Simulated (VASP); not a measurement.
# Zn2S (Fm-3m) in VASP: single point with PBEsol

Aim: the single point of Zn2S with PBEsol.

All numbers are computed with VASP 6.6.1; they aren't measurements. Logs are shortened: lines on timing, memory, paths and dates and some standing lists are left out, and cuts for length are marked.

## 1. The cell of the first run

It takes space group Fm-3m (No. 225, cubic). Conventional cell: a = 5.309 Å, b = 5.309 Å, c = 5.309 Å, α = 90.00°, β = 90.00°, γ = 90.00°. Within 3.0 Å of Zn (site symmetry -43m) lie 4 S at 2.30 Å and 6 Zn at 2.65 Å. Within 3.0 Å of S (site symmetry m-3m) lie 8 Zn at 2.30 Å.

## 2. Single point, PBEsol (Cu replaced by Zn, lengths x 0.967, strained)

Contents of INCAR:

```
  PREC = Accurate
  ENCUT = 520
  EDIFF = 1E-7
  ISMEAR = 0
  SIGMA = 0.1
  LREAL = F
  LASPH = T
  NELM = 100
  ALGO = Normal
  ISIF = 2
  LWAVE = F
  LCHARG = F
  GGA = PS
  NBANDS = 22
```

Contents of KPOINTS:

```
regular mesh
0
Gamma
  14 14 14
```

Contents of POSCAR:

```
Zn2S
1.0
    0.0000000000      2.6546770704      2.6546770704
    2.6546770704      0.0000000000      2.6546770704
    2.6546770704      2.6546770704      0.0000000000
Zn S
2 1
Direct
    0.7500000000      0.7500000000      0.7500000000
    0.2500000000      0.2500000000      0.2500000000
    0.0000000000      0.0000000000      0.0000000000
```

Potentials or basis: VASP PAW PBE potentials, release 64 (Zn, S).

On the command line:

```bash
cat potpaw_PBE.64/Zn/POTCAR potpaw_PBE.64/S/POTCAR > POTCAR
mpirun -np 1 vasp_std > vasp.out
```

OUTCAR:

```text
PREC = Accurate
   ENCUT = 520
   EDIFF = 1E-7
   ISMEAR = 0
   LREAL = F
   LASPH = T
   NELM = 100
   ISIF = 2
   GGA = PS

 ion  position               nearest neighbor table
   1  0.750  0.750  0.750-   3 2.30   3 2.30   3 2.30   3 2.30   2 2.65   2 2.65   2 2.65   2 2.65
                             2 2.65   2 2.65
   2  0.250  0.250  0.250-   3 2.30   3 2.30   3 2.30   3 2.30   1 2.65   1 2.65   1 2.65   1 2.65
                             1 2.65   1 2.65
   3  0.000  0.000  0.000-   1 2.30   1 2.30   1 2.30   1 2.30   2 2.30   2 2.30   2 2.30   2 2.30

  LATTYP: Found a face centered cubic cell.
 ALAT       =     5.3093541408

  Lattice vectors:

 A1 = (   0.0000000000,   2.6546770704,   2.6546770704)
 A2 = (   2.6546770704,   0.0000000000,   2.6546770704)
 A3 = (   2.6546770704,   2.6546770704,   0.0000000000)

Analysis of symmetry for initial positions (statically):
[... 6 lines left out ...]

 Subroutine GETGRP returns: Found 48 space group operations
 (whereof 48 operations were pure point group operations)
 out of a pool of 48 trial point group operations.

The static configuration has the point symmetry O_h .

Analysis of symmetry for dynamics (positions and initial velocities):
[... 6 lines left out ...]

 Subroutine GETGRP returns: Found 48 space group operations
 (whereof 48 operations were pure point group operations)
 out of a pool of 48 trial point group operations.

The dynamic configuration has the point symmetry O_h .

 Subroutine INISYM returns: Found 48 space group operations
 (whereof 48 operations are pure point group operations),
 and found     1 'primitive' translations

----------------------------------------------------------------------------------------

                                     Primitive cell

  volume of cell :      37.4167

  direct lattice vectors                    reciprocal lattice vectors
     0.000000000  2.654677070  2.654677070    -0.188346826  0.188346826  0.188346826
     2.654677070  0.000000000  2.654677070     0.188346826 -0.188346826  0.188346826
     2.654677070  2.654677070  0.000000000     0.188346826  0.188346826 -0.188346826

  length of vectors
     3.754280317  3.754280317  3.754280317     0.326226272  0.326226272  0.326226272

  position of ions in fractional coordinates (direct lattice)
     0.750000000  0.750000000  0.750000000
     0.250000000  0.250000000  0.250000000
     0.000000000  0.000000000  0.000000000

  ion indices of the primitive-cell ions
   primitive index   ion index
                 1           1
                 2           2
                 3           3

----------------------------------------------------------------------------------------

 KPOINTS: regular mesh

Automatic generation of k-mesh.
 Grid dimensions read from file:
 generate k-points for:   14   14   14

 Generating k-lattice:

  Cartesian coordinates                     Fractional coordinates (reciprocal lattice)
    -0.013453345  0.013453345  0.013453345     0.071428571  0.000000000  0.000000000
     0.013453345 -0.013453345  0.013453345     0.000000000  0.071428571  0.000000000
     0.013453345  0.013453345 -0.013453345     0.000000000  0.000000000  0.071428571

  Length of vectors
     0.023301877  0.023301877  0.023301877

  Shift w.r.t. Gamma in fractional coordinates (k-lattice)
     0.000000000  0.000000000  0.000000000

 Subroutine IBZKPT returns following result:
 ===========================================

 Found    104 irreducible k-points:

 Following reciprocal coordinates:
            Coordinates               Weight
  0.000000  0.000000  0.000000      1.000000
  0.071429  0.000000  0.000000      8.000000
  0.142857  0.000000  0.000000      8.000000
  0.214286  0.000000  0.000000      8.000000
  0.285714  0.000000  0.000000      8.000000
  0.357143  0.000000  0.000000      8.000000
[... 16 lines left out ...]
  0.214286  0.142857  0.000000     24.000000
  0.285714  0.142857  0.000000     24.000000
 [... further k-points ...]
   k-points           NKPTS =    104   k-points in BZ     NKDIM =    104   number of bands    NBANDS=     22
   number of dos      NEDOS =    301   number of ions     NIONS =      3
   total plane-waves  NPLWV =  21952
   dimension x,y,z NGX =    28 NGY =   28 NGZ =   28
   dimension x,y,z NGXF=    56 NGYF=   56 NGZF=   56
   ions per type =               2   1
   NGX,Y,Z   is equivalent  to a cutoff of  12.40, 12.40, 12.40 a.u.
   NGXF,Y,Z  is equivalent  to a cutoff of  24.80, 24.80, 24.80 a.u.
 SYSTEM =  unknown system
   PREC   = accura    normal or accurate (medium, high low for compatibility)
   ISTART =      0    job   : 0-new  1-cont  2-samecut
   ICHARG =      2    charge: 1-file 2-atom 10-const
   ISPIN  =      1    spin polarized calculation?
   LNONCOLLINEAR =      F non collinear calculations
   LSORBIT =      F    spin-orbit coupling
   LASPH  =      T    aspherical Exc in radial PAW
   ENCUT  =  520.0 eV  38.22 Ry    6.18 a.u.   6.98  6.98  6.98*2*pi/ulx,y,z
   NELM   =    100;   NELMIN=  2; NELMDL= -5     # of ELM steps
   EDIFF  = 0.1E-06   stopping-criterion for ELM
   LREAL  =      F    real-space projection
   EDIFFG = 0.1E-05   stopping-criterion for IOM
   NSW    =      0    number of steps for IOM
   IBRION =     -1    ionic relax: 0-MD 1-quasi-New 2-CG
   NFREE  =      0    steps in history (QN), initial steepest desc. (CG)
   ISIF   =      2    stress and relaxation
   ISYM   =      2    0-nonsym 1-usesym 2-fastsym
   POTIM  = 0.5000    time-step for ionic-motion
   TEBEG  =    0.0;   TEEND  =   0.0 temperature during run
   PSTRESS=    0.0 pullay stress
   NELECT =      30.0000    total number of electrons
   NUPDOWN=      -1.0000    fix difference up-down
   EMIN   =  10.00;   EMAX   =-10.00  energy-range for DOS
   EFERMI =   0.00;   METHOD = LEGACY
   ISMEAR =     0;   SIGMA  =   0.10  broadening in eV -4-tet -1-fermi 0-gaus
   EFERMI_NEDOS =   21; number of points for ismear=-14 and -15
   IALGO  =     38    algorithm
   IMIX   =      4    mixing-type and parameters
     AMIX     =   0.40;   BMIX     =  1.00
     AMIX_MAG =   1.60;   BMIX_MAG =  1.00
  volume/ion in A,a.u.               =      12.47        84.17
  Fermi-wavevector in a.u.,A,eV,Ry     =   1.520875  2.874037 31.471107  2.313061
  Thomas-Fermi vector in A             =   2.629666
   LORBIT       =      0    0 simple, 1 ext, 2 COOP (PROOUT), +10 PAW based schemes
   GGA     = PS    functional components
   LHFCALC =     F    Hartree Fock is set to
   AEXX    =    0.0000 exact exchange contribution
   IVDW    =     0    specifies the selected vdW correction
   LEPSILON=     F    determine dielectric tensor
   LRPA    =     F    only Hartree local field effects (RPA)
 non-spin polarized calculation
 Gauss-broadening in eV      SIGMA  =   0.10
  energy-cutoff  :      520.00
  volume of cell :       37.42
 maximum number of plane-waves:      1022
   NGX = 13   NGY = 13   NGZ = 13

 number of electron      30.0000033 magnetization

 Free energy of the ion-electron system (eV)
  ---------------------------------------------------
  ext. energy  EPLUGINS =         0.00000000
  ---------------------------------------------------
  free energy    TOTEN  =        -5.00681071 eV

  energy without entropy =       -5.00312378  energy(sigma->0) =       -5.00496725

 E-fermi :   7.7920     XC(G=0): -12.4678

 val. band max:        7.7804450554   @ k =   0.5000   0.3571   0.1429
 cond. band min:       7.8546882514   @ k =   0.4286   0.2857   0.0000
 fundamental gap:      0.0742431960
 Fermi energy:         7.7919900199

 k-point     1 :       0.0000    0.0000    0.0000
  band No.  band energies     occupation
      1     -10.4789      2.00000
      2      -2.5881      2.00000
      3      -2.5881      2.00000
      4      -2.5881      2.00000
      5      -1.8531      2.00000
      6      -1.8531      2.00000
[... 14 lines left out ...]
     21      15.4821      0.00000
     22      16.3533      0.00000

 k-point     2 :       0.0714    0.0000    0.0000
  band No.  band energies     occupation
      1     -10.4283      2.00000
      2      -2.6109      2.00000
      3      -2.5714      2.00000
      4      -2.5714      2.00000
      5      -1.8356      2.00000
      6      -1.8356      2.00000
[... 14 lines left out ...]
     21      14.7803      0.00000
     22      16.1897      0.00000

 k-point     3 :       0.1429    0.0000    0.0000
  band No.  band energies     occupation
      1     -10.2816      2.00000
      2      -2.6758      2.00000
      3      -2.5232      2.00000
      4      -2.5232      2.00000
      5      -1.7835      2.00000
      6      -1.7835      2.00000
[... 14 lines left out ...]
     21      14.7763      0.00000
     22      16.3386      0.00000

 k-point     4 :       0.2143    0.0000    0.0000
  band No.  band energies     occupation
      1     -10.0546      2.00000
      2      -2.7740      2.00000
      3      -2.4486      2.00000
      4      -2.4486      2.00000
      5      -1.6981      2.00000
      6      -1.6981      2.00000
[... 14 lines left out ...]
     21      14.5543      0.00000
     22      17.7106      0.00000

 k-point     5 :       0.2857    0.0000    0.0000
  band No.  band energies     occupation
      1      -9.7771      2.00000
      2      -2.8959      2.00000
      3      -2.3567      2.00000
      4      -2.3567      2.00000
      5      -1.5831      2.00000
      6      -1.5831      2.00000
[... 417 lines left out ...]
 k-point    22 :       0.1429    0.1429    0.0000
  band No.  band energies     occupation
      1     -10.2159      2.00000
      2      -2.8012      2.00000
      3      -2.4453      2.00000
      4      -2.4453      2.00000
      5      -1.8129      2.00000
      6      -1.7236      2.00000
[... 14 lines left out ...]
     21      15.7220      0.00000
     22      17.2929      0.00000

 k-point    23 :       0.2143    0.1429    0.0000
  band No.  band energies     occupation
      1     -10.0473      2.00000
      2      -2.8974      2.00000
      3      -2.3752      2.00000
      4      -2.3639      2.00000
      5      -1.7765      2.00000
      6      -1.6513      2.00000
[... 14 lines left out ...]
     21      16.3378      0.00000
     22      17.6420      0.00000

 k-point    24 :       0.2857    0.1429    0.0000
  band No.  band energies     occupation
      1      -9.8114      2.00000
      2      -2.9844      2.00000
      3      -2.3082      2.00000
      4      -2.2681      2.00000
      5      -1.7046      2.00000
      6      -1.5541      2.00000
[... 14 lines left out ...]
     21      16.1203      0.00000
     22      18.8928      0.00000

 [... further k-points ...]
[... 5 lines left out ...]
  --------------------------------------------------------------------------------------
  -------------------------------------------------------------------------------------
  Total       12.4753760     12.4753760     12.4753760      0.0000000      0.0000000     -0.0000000
  in kB      534.1941606    534.1941606    534.1941606      0.0000000      0.0000000     -0.0000000
  external PRESSURE =     534.1941606 kB  Pullay stress =       0.0000000 kB

 VOLUME and BASIS-vectors are now :
 -----------------------------------------------------------------------------
  energy-cutoff  :      520.00
  volume of cell :       37.42
      direct lattice vectors                 reciprocal lattice vectors
     0.000000000  2.654677070  2.654677070    -0.188346826  0.188346826  0.188346826
     2.654677070  0.000000000  2.654677070     0.188346826 -0.188346826  0.188346826
     2.654677070  2.654677070  0.000000000     0.188346826  0.188346826 -0.188346826

 POSITION                                       TOTAL-FORCE (eV/Angst)
 -----------------------------------------------------------------------------------
      3.98202      3.98202      3.98202         0.000000     -0.000000     -0.000000
      1.32734      1.32734      1.32734        -0.000000      0.000000      0.000000
      0.00000      0.00000      0.00000        -0.000000     -0.000000      0.000000
 -----------------------------------------------------------------------------------
    total drift:                                0.000000      0.000000      0.000000

  FREE ENERGIE OF THE ION-ELECTRON SYSTEM (eV)
  ---------------------------------------------------
  free  energy   TOTEN  =        -5.0068107112 eV

  energy  without entropy=       -5.0031237824  energy(sigma->0) =       -5.00496725
```

Wall time 64 s (1 thread of Intel Xeon Platinum 8259CL at 2.50GHz (Skylake/Cascade Lake), shared host); peak memory 0.21 GiB.

Results:

| Quantity | Value |
| --- | --- |
| Free energy | -5.0068 eV |
| Pressure | 53.4 GPa |
| Band gap on the k mesh | zero (band 15 reaches 9.04 eV, above the bottom of band 16 at 6.36 eV) |

Caveat: the cell differs from its parent crystal (Cu replaced by Zn, lengths x 0.967, strained); the PAW data sets were made with another functional, which shifts forces and pressure a little.
